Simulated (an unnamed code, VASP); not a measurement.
**CsW in VASP and in the unnamed code**

The input POSCAR:

```
CsW
1.0
    5.4944965300      0.0000000000      0.0000000000
    0.0000000000      5.4944965300      0.0000000000
    0.0000000000      0.0000000000      4.4161366300
Cs W
2 2
Direct
    0.0000000000      0.0000000000      0.0000000000
    0.5000000000      0.5000000000      0.0000000000
    0.0000000000      0.5000000000      0.5000000000
    0.5000000000      0.0000000000      0.5000000000
```

INCAR.step1

```
  PREC = Accurate
  ENCUT = 520
  EDIFF = 1E-5
  ISMEAR = -1
  SIGMA = 0.1
  LREAL = F
  LASPH = T
  NELM = 150
  ALGO = Normal
  ISIF = 2
  LWAVE = T
  ISPIN = 2
  MAGMOM = 0 0 -4.06 4.06
  LORBIT = 11
  LMAXMIX = 4
  NBANDS = 35
  GGA = PE
```

INCAR.step2

```
  PREC = Accurate
  ENCUT = 520
  EDIFF = 1E-7
  ISMEAR = -1
  SIGMA = 0.1
  LREAL = F
  LASPH = T
  NELM = 150
  ALGO = Normal
  ISIF = 2
  LWAVE = F
  LCHARG = T
  ISPIN = 2
  MAGMOM = 0 0 -4.06 4.06
  LORBIT = 11
  LMAXMIX = 4
  GGA = PE
  LHFCALC = T
  HFSCREEN = 0.2079
  PRECFOCK = Normal
  LELF = T
  LVHAR = T
  NBANDS = 35
  ISTART = 1
```

File KPOINTS:

```
regular mesh
0
Gamma
  2 2 2
```

Input for the unnamed code:

```yaml
crystal:
  lattice:
    - [5.49449653, 0.0, 0.0]
    - [0.0, 5.49449653, 0.0]
    - [0.0, 0.0, 4.41613663]
  atoms:
    - { symbol: Cs, position: [0.0, 0.0, 0.0] }
    - { symbol: W, position: [0.0, 0.5, 0.5], spin: -4.06 }
    - { symbol: W, position: [0.5, 0.0, 0.5], spin: 4.06 }
    - { symbol: Cs, position: [0.5, 0.5, 0.0] }
kpoints:
  mp_grid: { grid: [2, 2, 2], shift: [0, 0, 0] }
magnetization:
  spin_polarized: true
scf:
  occupations: { method: fermi_dirac }
hamiltonian:
  pseudopotentials: { kind: paw }
  xc: hse06
basis:
  ecutwfc: 420
  fft_grid_basis: typed
output:
  forces: true
  stress: true
  eigenvalues: true
  bader: true
  populations: true
  elf: true
  write_potential: true
  volumetric_format: npy
  dos:
    e_range: [-12, 8]
    de: 0.05
    projected: { site_lists: { Cs: [Cs], W: [W] } }
    method: { smearing: { sigma: 0.1, scheme: gaussian } }
```

Alike in both runs: task single point; functional HSE06; k mesh 2 × 2 × 2; collinear spin.

|  | VASP | unnamed code |
| --- | --- | --- |
| version | VASP 6.6.1 | unnamed code |
| potentials or method | VASP PAW PBE potentials, release 64 (Cs_sv, W_sv) | PAW plane waves |
| plane-wave cutoff (eV) | 520 | 420 |
| occupations | fermi-dirac, width 0.1 eV | fermi-dirac |
| valence electrons in the cell | 46 | 46 |

```csv
,VASP,unnamed code,unnamed code less VASP
pressure (GPa),5.7,5.7,0.00
net moment per atom (μB),0.00,0.00,0.000
size of the moment on the site where the two differ most (μB),3.48,4.06,+0.582
```

Site moments also hang on the region over which each program counts them. The unnamed code's warnings: filled band counts differ across k points, stability check not made, stress exchange threshold loose, stress scf threshold loose.

The k mesh is coarse, so the values compare programs but aren't converged. Neither program's run includes spin-orbit coupling.
